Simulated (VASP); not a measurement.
**Y: single point with PBEsol**

The system is Y.

```
CELL_PARAMETERS angstrom
-2.39307 2.39307 2.30445
2.39307 -2.39307 2.30445
2.39307 2.39307 -2.30445
ATOMIC_POSITIONS crystal
Y 0.81730 0.68270 0.50000
Y 0.18270 0.31730 0.50000
Y 0.31730 0.81730 0.13459
Y 0.68270 0.18270 0.86541
```

```yaml
Program: VASP 6.6.1
Task: single point
Functional: PBEsol
Potentials_or_basis: VASP PAW PBE potentials, release 64 (Y_sv)
Cutoff: 520 eV
k_mesh: 12 × 12 × 12
Occupations: fermi-dirac, width 0.1 eV
Spin: no spin polarisation
```

The pressure is 139.0 GPa and the band gap on the k mesh is zero (bands 22 and 23 overlap by 1.73 eV).

Forces on the atoms (eV/Å):
```
Y    0.002 -0.002  0.000
Y   -0.002  0.002  0.000
Y   -0.002 -0.002  0.000
Y    0.002  0.002  0.000
```

Stress tensor (GPa, compression positive):
```
139.21   0.00   0.00
  0.00 139.21   0.00
  0.00   0.00 138.54
```

Levels at points of the mesh, in eV from the Fermi level:
```
           k point  band 20  band 21  band 22  band 23  band 24  band 25
(0.00, 0.00, 0.00)    -2.68    -0.70    -0.70    -0.11     0.98     3.81
(0.50, 0.00, 0.00)    -2.73    -0.92    -0.92     0.42     0.42     1.40
(0.50, 0.50, 0.00)    -1.67    -1.11    -0.58    -0.15     0.52     0.61
(0.50, 0.50, 0.50)    -0.38    -0.38    -0.23    -0.17     1.44     1.45
```

It took 2.5 min on 1 thread of Intel(R) Xeon(R) 6975P-C (Granite Rapids), with other jobs on the host, peak memory 0.33 GiB.

Caveat: the cell stands under pressure; the PAW data sets were made with another functional, which shifts forces and pressure a little.
